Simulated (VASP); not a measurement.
Wanted: the native input for a VASP 6.6.1 run.

```yaml
Task: single point
Functional: PBE
Potentials_or_basis: VASP PAW PBE potentials, release 64 (Hg, Ag, Cd)
Cutoff: 400 eV
k_mesh: 3 × 3 × 3
Occupations: methfessel-paxton, width 0.15 eV
Spin: no spin polarisation
Dipole_correction: no
Further_INCAR_settings: ALGO = Normal; EDIFF = 1e-06; NBANDS = 50
```

The structure of Cd4Ag2Hg lies in POSCAR:

```
Cd4Ag2Hg
1.0
    0.0000000000      5.5487330000     -0.0000002500
    5.5487330000      0.0000000000     -0.0000002500
    2.7743662500      2.7743662500     -5.5482942500
Hg Ag Cd
1 2 4
Direct
   -0.0025940432     -0.0033864764     -0.0015860728
    0.4996696756      0.4863958345      0.0023058895
    0.7474555783      0.2398059941      0.5005822741
    0.3808107551      0.4191440107      0.7297031516
    0.5905786105      0.0917699635      0.2763733790
    0.8845078338      0.8681084144      0.7434693216
    0.1469337295      0.6412813581      0.2490121722
```

One way to write it, as run:

INCAR

```
ALGO     = Normal         # electronic algorithm
EDIFF    = 1E-6           # SCF threshold, eV
ENCUT    = 400            # plane-wave cutoff, eV
GGA      = PE             # functional
GGA_COMPAT= False        
ISIF     = 2              # what is computed and relaxed
ISMEAR   = 1              # smearing method
LASPH    = True           # aspherical terms in the spheres
LCHARG   = True           # write CHGCAR
LELF     = True           # ELF
LREAL    = False          # projectors in reciprocal space
LVHAR    = True         
LWAVE    = False          # write WAVECAR
NBANDS   = 50             # bands
NELM     = 120            # most SCF steps
PREC     = Accurate       # precision mode
SIGMA    = 0.15           # smearing width, eV
```

KPOINTS

```
k-points
0
Gamma
  3 3 3
```

Potentials or basis: VASP PAW PBE potentials, release 64 (Hg, Ag, Cd).

The run is started by

```bash
$ cat potpaw_PBE.64/Hg/POTCAR potpaw_PBE.64/Ag/POTCAR potpaw_PBE.64/Cd/POTCAR > POTCAR
$ mpirun -np 1 vasp_std > vasp.out
```

It gave:

```json
{"Pressure": "22.2 GPa", "Largest force": "3.506 eV/Å", "Band gap on the k mesh": "zero (bands 41 and 42 overlap by 1.55 eV)"}
```

Caveat: the k points lie up to 0.42 Å⁻¹ apart, too coarse for converged energies and pressures of a metal; spin-orbit coupling is left out, which moves the levels of the heavy elements; forces of over 1 eV/Å act on the atoms, so gaps and moduli don't describe the material at rest.

Wall time 90 s on 1 thread of Intel(R) Xeon(R) Processor (Emerald Rapids), on a shared host, peak memory 0.27 GiB.
